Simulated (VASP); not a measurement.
Input of a VASP 6.6.1 run:

The input INCAR:

```
PREC = Accurate
ENCUT = 600
EDIFF = 1E-8
ISMEAR = 0
SIGMA = 0.01
LREAL = F
LASPH = T
NELM = 80
ALGO = Normal
ISIF = 3
LWAVE = F
LCHARG = F
GGA = PS
NBANDS = 11
IBRION = 6
NFREE = 2
POTIM = 0.015
NSW = 1
```

File KPOINTS:

```
regular mesh
0
Gamma
  8 8 8
```

The input POSCAR:

```
BeTe
1.0
    0.0000000000      2.7875808297      2.7875808297
    2.7875808297      0.0000000000      2.7875808297
    2.7875808297      2.7875808297      0.0000000000
Be Te
1 1
Direct
    0.0000000000      0.0000000000      0.0000000000
    0.7500000000      0.7500000000      0.7500000000
```

Potentials or basis: VASP PAW PBE potentials, release 64 (Be, Te).

Command:

```sh
$ cat potpaw_PBE.64/Be/POTCAR potpaw_PBE.64/Te/POTCAR > POTCAR
$ mpirun -np 1 vasp_std > vasp.out
```

(1) Predict the elastic constants C11, C12, C44.

(2) Estimate the Voigt bulk modulus.

(3) What does it give for the highest phonon frequency at Γ, LO-TO splitting left out?

## Answers

(1) 105, 45, 52 GPa.

(2) 65 GPa.

(3) 484 cm⁻¹.

Pressure term: the cell is under a pressure of 1.3 GPa, the mean of the first three numbers on OUTCAR's first "in kB" line. By the convention of its IBRION = 6 tables, VASP leaves the pressure out of the nine constants of the upper-left block (C11, C12, …, C33). The slopes of stress against strain, which give the moduli and decide stability, include it. So 1.3 GPa was added to those nine, and the others, such as C44, are unchanged. That makes C11 105 GPa in place of 104, and the Voigt bulk modulus 65 GPa in place of 64.

Caveat: the cell is under stress, which shifts elastic constants; the PAW data sets were made with another functional, which shifts forces and pressure a little.

Cost: the PBEsol elastic-constant run behind this (2 atoms in its input) took 5.8 min (wall time) on one MPI rank of Intel Xeon 6975P-C. The host was shared, so the time is rough.
